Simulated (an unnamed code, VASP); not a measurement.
# ZrS2 in VASP and in the unnamed code

File INCAR:

```
SYSTEM = ZrS2
PREC     = Accurate       ! precision mode
ENCUT    = 400            ! plane-wave cutoff, eV
EDIFF    = 1E-6           ! SCF threshold, eV
ISMEAR   = 0              ! smearing method
SIGMA    = 0.02           ! smearing width, eV
LREAL    = .False.        ! projectors in reciprocal space
LASPH    = .True.         ! aspherical terms in the spheres
NELM     = 120            ! most SCF steps
ALGO     = Normal         ! electronic algorithm
ISIF     = 2              ! what is computed and relaxed
LWAVE    = .False.        ! write WAVECAR
LCHARG   = .False.        ! write CHGCAR
LDIPOL   = .True.       
IDIPOL   = 3            
DIPOL    = 0.5 0.5 0.500
GGA      = PE             ! functional
IVDW     = 12             ! dispersion correction
NBANDS   = 19             ! bands
GGA_COMPAT= .False.      
NELMDL   = -8
```

The input KPOINTS:

```
Automatic mesh
0
Gamma
  9 9 1
  0 0 0
```

File POSCAR:

```
ZrS2
1.0
    3.7710000000      0.0000000000      0.0000000000
   -1.8855000000      3.2657817977      0.0000000000
    0.0000000000      0.0000000000     32.0000000000
Zr S
1 2
Direct
    0.0000000000      0.0000000000      0.5000000000
    0.3333333333      0.6666666667      0.5426250000
    0.6666666667      0.3333333333      0.4573750000
```

Input for the unnamed code:

```yaml
crystal:
  lattice:
    - [3.771, 0.0, 0.0]
    - [-1.8855, 3.2657817977, 0.0]
    - [0.0, 0.0, 32.0]
  atoms:
    - { symbol: Zr, position: [0.0, 0.0, 0.5] }
    - { symbol: S, position: [0.3333333333, 0.6666666667, 0.542625] }
    - { symbol: S, position: [0.6666666667, 0.3333333333, 0.457375] }
  periodic: [true, true, false]
basis:
  ecutwfc: 420
kpoints:
  mp_grid: { grid: [9, 9, 1] }
hamiltonian:
  xc: pbe
  pseudopotentials: { kind: paw, paw: { folder: soft_1 } }
  dispersion: d3bj
scf:
  occupations: { method: gaussian, width: 0.02 }
output:
  forces: true
  stress: true
  eigenvalues: true
```

Alike in both runs: task single point; functional PBE; dispersion D3(BJ); k mesh 9 × 9 × 1; occupations gaussian, width 0.02 eV; no spin polarisation.

```csv
,VASP,unnamed code
version,VASP 6.6.1,unnamed code
potentials or method,"VASP PAW PBE potentials, release 64 (Zr_sv, S), cutoff 400 eV","scalar-relativistic, plane waves, PAW"
valence electrons in the cell,24,24
```

```csv
,VASP,unnamed code,unnamed code less VASP
gap on the k mesh at the Fermi level (eV),1.58,1.58,+0.004
least direct gap on the mesh (eV),1.72,1.72,-0.003
rms of the force components (eV/Å),0.180,0.176,-0.0046
```

Atom by atom the forces differ by 0.005 eV/Å (rms over components).

Run times:

- unnamed code: 6.5 s of wall time on 1 thread of an Intel Xeon Platinum 8259CL (Skylake/Cascade Lake), started by `dft run input.yaml --threads 1 --pin off --max-ram 3072MiB --backend cpu --events-out ev --progress --plain --runs-dir out`.

Each time is that of a single run on a host shared with other jobs, which can slow it. A time includes anything else that the run computed. The unnamed code was a development build. These times show the scale of the cost.
